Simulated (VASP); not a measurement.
# Si32HC32 (a cell with a defect) in VASP: single point with PBEsol

Aim: the single point of Si32HC32 (a cell with a defect) with PBEsol.

Everything below comes from runs of VASP 6.6.1. Logs are shortened: lines on timing, memory, paths and dates and some standing lists are left out, and cuts for length are marked.

## Step 1: The cell of the first run

The cell holds a defect, 65 atoms: a = 8.714 Å, b = 8.714 Å, c = 8.714 Å, α = 90.00°, β = 90.00°, γ = 90.00°.

## Step 2: Single point, PBEsol

Contents of INCAR:

```
SYSTEM = Si32HC32
ALGO = Normal ; EDIFF = 1E-6
ENCUT = 520 ; GGA = PS
GGA_COMPAT = .FALSE. ; ISIF = 2
ISMEAR = -1 ; ISYM = 0
LASPH = .TRUE. ; LCHARG = .FALSE.
LREAL = Auto ; LWAVE = .FALSE.
NBANDS = 166 ; NELECT = 256.0
NELM = 120 ; PREC = Accurate
SIGMA = 0.05
```

Contents of KPOINTS:

```
Automatic mesh
0
Gamma
  1 1 1
  0.25 0.25 0.25
```

Contents of POSCAR:

```
Si32HC32
1.0
    8.7137060000      0.0000000000      0.0000000000
    0.0000000000      8.7137060000      0.0000000000
    0.0000000000      0.0000000000      8.7137060000
Si C H
32 32 1
Direct
    0.0000000000      0.0000000000      0.0000000000
    0.0000000000      0.0000000000      0.5000000000
    0.0000000000      0.5000000000      0.0000000000
    0.0000000000      0.5000000000      0.5000000000
    0.5000000000      0.0000000000      0.0000000000
    0.5000000000      0.0000000000      0.5000000000
    0.5000000000      0.5000000000      0.0000000000
    0.5000000000      0.5000000000      0.5000000000
    0.2500000000      0.2500000000      0.0000000000
    0.2500000000      0.2500000000      0.5000000000
    0.2500000000      0.7500000000      0.0000000000
    0.2500000000      0.7500000000      0.5000000000
    0.7500000000      0.2500000000      0.0000000000
    0.7500000000      0.2500000000      0.5000000000
    0.7500000000      0.7500000000      0.0000000000
    0.7500000000      0.7500000000      0.5000000000
    0.2500000000      0.0000000000      0.2500000000
    0.2500000000      0.0000000000      0.7500000000
    0.2500000000      0.5000000000      0.2500000000
    0.2500000000      0.5000000000      0.7500000000
    0.7500000000      0.0000000000      0.2500000000
    0.7500000000      0.0000000000      0.7500000000
    0.7500000000      0.5000000000      0.2500000000
    0.7500000000      0.5000000000      0.7500000000
    0.0000000000      0.2500000000      0.2500000000
    0.0000000000      0.2500000000      0.7500000000
    0.0000000000      0.7500000000      0.2500000000
    0.0000000000      0.7500000000      0.7500000000
    0.5000000000      0.2500000000      0.2500000000
    0.5000000000      0.2500000000      0.7500000000
    0.5000000000      0.7500000000      0.2500000000
    0.5000000000      0.7500000000      0.7500000000
    0.1250000000      0.1250000000      0.1250000000
    0.1250000000      0.1250000000      0.6250000000
    0.1250000000      0.6250000000      0.1250000000
    0.1250000000      0.6250000000      0.6250000000
    0.6250000000      0.1250000000      0.1250000000
    0.6250000000      0.1250000000      0.6250000000
    0.6250000000      0.6250000000      0.1250000000
    0.6250000000      0.6250000000      0.6250000000
    0.3750000000      0.3750000000      0.1250000000
    0.3750000000      0.3750000000      0.6250000000
    0.3750000000      0.8750000000      0.1250000000
    0.3750000000      0.8750000000      0.6250000000
    0.8750000000      0.3750000000      0.1250000000
    0.8750000000      0.3750000000      0.6250000000
    0.8750000000      0.8750000000      0.1250000000
    0.8750000000      0.8750000000      0.6250000000
    0.3750000000      0.1250000000      0.3750000000
    0.3750000000      0.1250000000      0.8750000000
    0.3750000000      0.6250000000      0.3750000000
    0.3750000000      0.6250000000      0.8750000000
    0.8750000000      0.1250000000      0.3750000000
    0.8750000000      0.1250000000      0.8750000000
    0.8750000000      0.6250000000      0.3750000000
    0.8750000000      0.6250000000      0.8750000000
    0.1250000000      0.3750000000      0.3750000000
    0.1250000000      0.3750000000      0.8750000000
    0.1250000000      0.8750000000      0.3750000000
    0.1250000000      0.8750000000      0.8750000000
    0.6250000000      0.3750000000      0.3750000000
    0.6250000000      0.3750000000      0.8750000000
    0.6250000000      0.8750000000      0.3750000000
    0.6250000000      0.8750000000      0.8750000000
    0.3750000000      0.3750000000      0.3750000000
```

Potentials or basis: VASP PAW PBE potentials, release 64 (Si, C, H).

Run with:

```bash
$ cat potpaw_PBE.64/Si/POTCAR potpaw_PBE.64/C/POTCAR potpaw_PBE.64/H/POTCAR > POTCAR
$ mpirun -np 1 vasp_std > vasp.out
```

OUTCAR:

```text
SYSTEM = Si32HC32
   EDIFF = 1E-6
   ENCUT = 520
   GGA = PS
   ISIF = 2
   ISMEAR = -1
   ISYM = 0
   LASPH = .TRUE.
   LREAL = Auto
   NELECT = 256.0
   NELM = 120
   PREC = Accurate

 ion  position               nearest neighbor table
   1  0.000  0.000  0.000-  33 1.89  47 1.89  54 1.89  60 1.89  17 3.08  18 3.08  21 3.08  22 3.08
                            25 3.08  26 3.08  27 3.08  28 3.08   9 3.08  11 3.08  13 3.08  15 3.08
   2  0.000  0.000  0.500-  34 1.89  48 1.89  53 1.89  59 1.89  17 3.08  18 3.08  21 3.08  22 3.08
                            25 3.08  26 3.08  27 3.08  28 3.08  10 3.08  12 3.08  14 3.08  16 3.08
   3  0.000  0.500  0.000-  35 1.89  45 1.89  56 1.89  58 1.89  19 3.08  20 3.08  23 3.08  24 3.08
                            25 3.08  26 3.08  27 3.08  28 3.08   9 3.08  11 3.08  13 3.08  15 3.08
   4  0.000  0.500  0.500-  36 1.89  46 1.89  55 1.89  57 1.89  19 3.08  20 3.08  23 3.08  24 3.08
                            25 3.08  26 3.08  27 3.08  28 3.08  10 3.08  12 3.08  14 3.08  16 3.08
   5  0.500  0.000  0.000-  37 1.89  43 1.89  50 1.89  64 1.89  17 3.08  18 3.08  21 3.08  22 3.08
                            29 3.08  30 3.08  31 3.08  32 3.08   9 3.08  11 3.08  13 3.08  15 3.08
   6  0.500  0.000  0.500-  38 1.89  44 1.89  49 1.89  63 1.89  17 3.08  18 3.08  21 3.08  22 3.08
                            29 3.08  30 3.08  31 3.08  32 3.08  10 3.08  12 3.08  14 3.08  16 3.08
   7  0.500  0.500  0.000-  39 1.89  41 1.89  52 1.89  62 1.89  19 3.08  20 3.08  23 3.08  24 3.08
                            29 3.08  30 3.08  31 3.08  32 3.08   9 3.08  11 3.08  13 3.08  15 3.08
   8  0.500  0.500  0.500-  40 1.89  42 1.89  51 1.89  61 1.89  65 1.89  20 3.08  23 3.08  24 3.08
                            29 3.08  30 3.08  31 3.08  32 3.08  10 3.08  12 3.08  14 3.08  16 3.08
   9  0.250  0.250  0.000-  33 1.89  41 1.89  50 1.89  58 1.89  17 3.08  18 3.08  19 3.08  20 3.08
                            25 3.08  26 3.08  29 3.08  30 3.08   1 3.08   3 3.08   5 3.08   7 3.08
  10  0.250  0.250  0.500-  34 1.89  42 1.89  49 1.89  57 1.89  65 1.89  18 3.08  19 3.08  20 3.08
                            25 3.08  26 3.08  29 3.08  30 3.08   2 3.08   4 3.08   6 3.08   8 3.08
  11  0.250  0.750  0.000-  35 1.89  43 1.89  52 1.89  60 1.89  17 3.08  18 3.08  19 3.08  20 3.08
                            27 3.08  28 3.08  31 3.08  32 3.08   1 3.08   3 3.08   5 3.08   7 3.08
[... 73 lines left out ...]
  64  0.625  0.875  0.875-   5 1.89  15 1.89  22 1.89  32 1.89
  65  0.375  0.375  0.375-   8 1.89  10 1.89  19 1.89  29 1.89

IMPORTANT INFORMATION: All symmetrisations will be switched off!
NOSYMM: (Re-)initialisation of all symmetry stuff for point group C_1.

----------------------------------------------------------------------------------------

                                     Primitive cell

  volume of cell :     661.6201

  direct lattice vectors                    reciprocal lattice vectors
     8.713706000  0.000000000  0.000000000     0.114761733  0.000000000  0.000000000
     0.000000000  8.713706000  0.000000000     0.000000000  0.114761733  0.000000000
     0.000000000  0.000000000  8.713706000     0.000000000  0.000000000  0.114761733

  length of vectors
     8.713706000  8.713706000  8.713706000     0.114761733  0.114761733  0.114761733

  position of ions in fractional coordinates (direct lattice)
     0.000000000  0.000000000  0.000000000
     0.000000000  0.000000000  0.500000000
     0.000000000  0.500000000  0.000000000
     0.000000000  0.500000000  0.500000000
     0.500000000  0.000000000  0.000000000
     0.500000000  0.000000000  0.500000000
[... 57 lines left out ...]
     0.625000000  0.875000000  0.875000000
     0.375000000  0.375000000  0.375000000

  ion indices of the primitive-cell ions
   primitive index   ion index
                 1           1
                 2           2
                 3           3
                 4           4
                 5           5
                 6           6
[... 57 lines left out ...]
                64          64
                65          65

----------------------------------------------------------------------------------------

 KPOINTS: Automatic mesh

Automatic generation of k-mesh.
 Grid dimensions read from file:
 generate k-points for:    1    1    1

 Generating k-lattice:

  Cartesian coordinates                     Fractional coordinates (reciprocal lattice)
     0.114761733  0.000000000  0.000000000     1.000000000  0.000000000  0.000000000
     0.000000000  0.114761733  0.000000000     0.000000000  1.000000000  0.000000000
     0.000000000  0.000000000  0.114761733     0.000000000  0.000000000  1.000000000

  Length of vectors
     0.114761733  0.114761733  0.114761733

  Shift w.r.t. Gamma in fractional coordinates (k-lattice)
     0.250000000  0.250000000  0.250000000

 Subroutine IBZKPT returns following result:
 ===========================================

 Found      4 irreducible k-points:

 Following reciprocal coordinates:
            Coordinates               Weight
  0.250000  0.250000  0.250000      2.000000
 -0.250000  0.250000  0.250000      2.000000
 -0.250000 -0.250000  0.250000      2.000000
  0.250000 -0.250000  0.250000      2.000000
   k-points           NKPTS =      4   k-points in BZ     NKDIM =      4   number of bands    NBANDS=    166
   number of dos      NEDOS =    301   number of ions     NIONS =     65
   total plane-waves  NPLWV = 343000
   dimension x,y,z NGX =    70 NGY =   70 NGZ =   70
   dimension x,y,z NGXF=   140 NGYF=  140 NGZF=  140
   ions per type =              32  32   1
   NGX,Y,Z   is equivalent  to a cutoff of  13.36, 13.36, 13.36 a.u.
   NGXF,Y,Z  is equivalent  to a cutoff of  26.71, 26.71, 26.71 a.u.
 SYSTEM =  Si32HC32
   PREC   = accura    normal or accurate (medium, high low for compatibility)
   ISTART =      0    job   : 0-new  1-cont  2-samecut
   ICHARG =      2    charge: 1-file 2-atom 10-const
   ISPIN  =      1    spin polarized calculation?
   LNONCOLLINEAR =      F non collinear calculations
   LSORBIT =      F    spin-orbit coupling
   LASPH  =      T    aspherical Exc in radial PAW
   ENCUT  =  520.0 eV  38.22 Ry    6.18 a.u.  16.20 16.20 16.20*2*pi/ulx,y,z
   NELM   =    120;   NELMIN=  2; NELMDL= -5     # of ELM steps
   EDIFF  = 0.1E-05   stopping-criterion for ELM
   LREAL  =      T    real-space projection
   EDIFFG = 0.1E-04   stopping-criterion for IOM
   NSW    =      0    number of steps for IOM
   IBRION =     -1    ionic relax: 0-MD 1-quasi-New 2-CG
   NFREE  =      0    steps in history (QN), initial steepest desc. (CG)
   ISIF   =      2    stress and relaxation
   ISYM   =      0    0-nonsym 1-usesym 2-fastsym
   POTIM  = 0.5000    time-step for ionic-motion
   TEBEG  =    0.0;   TEEND  =   0.0 temperature during run
   PSTRESS=    0.0 pullay stress
   NELECT =     256.0000    total number of electrons
   NUPDOWN=      -1.0000    fix difference up-down
   EMIN   =  10.00;   EMAX   =-10.00  energy-range for DOS
   EFERMI =   0.00;   METHOD = LEGACY
   ISMEAR =    -1;   SIGMA  =   0.05  broadening in eV -4-tet -1-fermi 0-gaus
   EFERMI_NEDOS =   21; number of points for ismear=-14 and -15
   IALGO  =     38    algorithm
   IMIX   =      4    mixing-type and parameters
     AMIX     =   0.40;   BMIX     =  1.00
     AMIX_MAG =   1.60;   BMIX_MAG =  1.00
  volume/ion in A,a.u.               =      10.18        68.69
  Fermi-wavevector in a.u.,A,eV,Ry     =   1.192940  2.254330 19.362529  1.423106
  Thomas-Fermi vector in A             =   2.328966
   LORBIT       =      0    0 simple, 1 ext, 2 COOP (PROOUT), +10 PAW based schemes
   GGA     = PS    functional components
   LHFCALC =     F    Hartree Fock is set to
   AEXX    =    0.0000 exact exchange contribution
   IVDW    =     0    specifies the selected vdW correction
   LEPSILON=     F    determine dielectric tensor
   LRPA    =     F    only Hartree local field effects (RPA)
 non-spin polarized calculation
  energy-cutoff  :      520.00
  volume of cell :      661.62
 maximum number of plane-waves:     17779
 NGX is ok and might be reduce to    70

 number of electron     255.9999959 magnetization

 Free energy of the ion-electron system (eV)
  ---------------------------------------------------
  ext. energy  EPLUGINS =         0.00000000
  ---------------------------------------------------
  free energy    TOTEN  =      -517.94174239 eV

  energy without entropy =     -517.83101786  energy(sigma->0) =     -517.88638013

 E-fermi :   7.9846     XC(G=0): -11.5124

 val. band max:        7.8712141522   @ k =   0.2500   0.2500   0.2500
 cond. band min:       8.0578590107   @ k =  -0.2500  -0.2500   0.2500
 fundamental gap:      0.1866448585
 Fermi energy:         7.9846251059

 k-point     1 :       0.2500    0.2500    0.2500
  band No.  band energies     occupation
      1      -7.1265      2.00000
      2      -6.4132      2.00000
      3      -6.2288      2.00000
      4      -6.2288      2.00000
      5      -5.5830      2.00000
      6      -5.4608      2.00000
[... 561 lines left out ...]
    139      12.3376      0.00000
    140      12.3441      0.00000
 [bands above 140 left out]

------------------------ aborting loop because EDIFF is reached ----------------------------------------

  FORCE on cell =-STRESS in cart. coord.  units (eV):
  Direction    XX          YY          ZZ          XY          YZ          ZX
  --------------------------------------------------------------------------------------
  -------------------------------------------------------------------------------------
  Total       -7.3330996     -7.3331053     -7.3331056      0.0000166      0.0000191      0.0000221
  in kB      -17.7578122    -17.7578260    -17.7578268      0.0000401      0.0000462      0.0000535
  external PRESSURE =     -17.7578217 kB  Pullay stress =       0.0000000 kB

 VOLUME and BASIS-vectors are now :
 -----------------------------------------------------------------------------
  energy-cutoff  :      520.00
  volume of cell :      661.62
      direct lattice vectors                 reciprocal lattice vectors
     8.713706000  0.000000000  0.000000000     0.114761733  0.000000000  0.000000000
     0.000000000  8.713706000  0.000000000     0.000000000  0.114761733  0.000000000
     0.000000000  0.000000000  8.713706000     0.000000000  0.000000000  0.114761733

 POSITION                                       TOTAL-FORCE (eV/Angst)
 -----------------------------------------------------------------------------------
      0.00000      0.00000      0.00000        -0.018916     -0.018918     -0.018917
      0.00000      0.00000      4.35685        -0.042979     -0.042979      0.056376
      0.00000      4.35685      0.00000        -0.042982      0.056375     -0.042978
      0.00000      4.35685      4.35685        -0.068701      0.174747      0.174746
      4.35685      0.00000      0.00000         0.056374     -0.042980     -0.042977
      4.35685      0.00000      4.35685         0.174748     -0.068702      0.174747
[... 57 lines left out ...]
      5.44607      7.62449      7.62449        -0.018981     -0.002658     -0.002659
      3.26764      3.26764      3.26764        -0.000046     -0.000049     -0.000047
 -----------------------------------------------------------------------------------
    total drift:                               -0.000183     -0.000179     -0.000188

  FREE ENERGIE OF THE ION-ELECTRON SYSTEM (eV)
  ---------------------------------------------------
  free  energy   TOTEN  =      -517.9417423924 eV

  energy  without entropy=     -517.8310178620  energy(sigma->0) =     -517.88638013
```

It took 28 min on 1 thread of Oxide Virtual Turin-like, shared host; peak memory 0.8 GiB.

What came out:

```
Free energy   : -517.9417 eV
Largest force : 0.684 eV/Å
```

Forces in eV/Å, atoms in the order of the input:
```
Si  -0.019 -0.019 -0.019
Si  -0.043 -0.043  0.056
Si  -0.043  0.056 -0.043
Si  -0.069  0.175  0.175
Si   0.056 -0.043 -0.043
Si   0.175 -0.069  0.175
Si   0.175  0.175 -0.069
Si   0.395  0.395  0.395
Si  -0.175 -0.175 -0.069
Si  -0.395 -0.395  0.395
Si  -0.056  0.043 -0.043
Si  -0.175  0.069  0.175
Si   0.043 -0.056 -0.043
Si   0.069 -0.175  0.175
Si   0.019  0.019 -0.019
Si   0.043  0.043  0.056
Si  -0.175 -0.069 -0.175
Si  -0.056 -0.043  0.043
Si  -0.395  0.395 -0.395
Si  -0.175  0.175  0.069
Si   0.043 -0.043 -0.056
Si   0.019 -0.019  0.019
Si   0.069  0.175 -0.175
Si   0.043  0.056  0.043
Si  -0.069 -0.175 -0.175
Si  -0.043 -0.056  0.043
Si  -0.043  0.043 -0.056
Si  -0.019  0.019  0.019
Si   0.395 -0.395 -0.395
Si   0.175 -0.175  0.069
Si   0.175  0.069 -0.175
Si   0.056  0.043  0.043
C    0.054  0.054  0.054
C   -0.004 -0.004  0.010
C   -0.004  0.010 -0.004
C    0.054 -0.049 -0.049
C    0.010 -0.004 -0.004
C   -0.049  0.054 -0.049
C   -0.049 -0.049  0.054
C    0.010  0.010  0.010
C   -0.003 -0.003 -0.117
C   -0.003 -0.003  0.122
C   -0.003 -0.003  0.098
C   -0.003 -0.003 -0.092
C   -0.003 -0.003  0.098
C   -0.003 -0.003 -0.092
C   -0.003 -0.003  0.024
C   -0.003 -0.003 -0.019
C   -0.003 -0.117 -0.003
C   -0.003  0.098 -0.003
C   -0.003  0.122 -0.003
C   -0.003 -0.092 -0.003
C   -0.003  0.098 -0.003
C   -0.003  0.024 -0.003
C   -0.003 -0.092 -0.003
C   -0.003 -0.019 -0.003
C   -0.117 -0.003 -0.003
C    0.098 -0.003 -0.003
C    0.098 -0.003 -0.003
C    0.024 -0.003 -0.003
C    0.122 -0.003 -0.003
C   -0.092 -0.003 -0.003
C   -0.092 -0.003 -0.003
C   -0.019 -0.003 -0.003
H    0.000  0.000  0.000
```

Caveat: the cell carries a net charge on a neutralising background, which shifts energy and pressure; the cell is charged against a uniform background, so pressure and absolute levels hang on convention; the PAW data sets were made with another functional, which shifts forces and pressure a little.
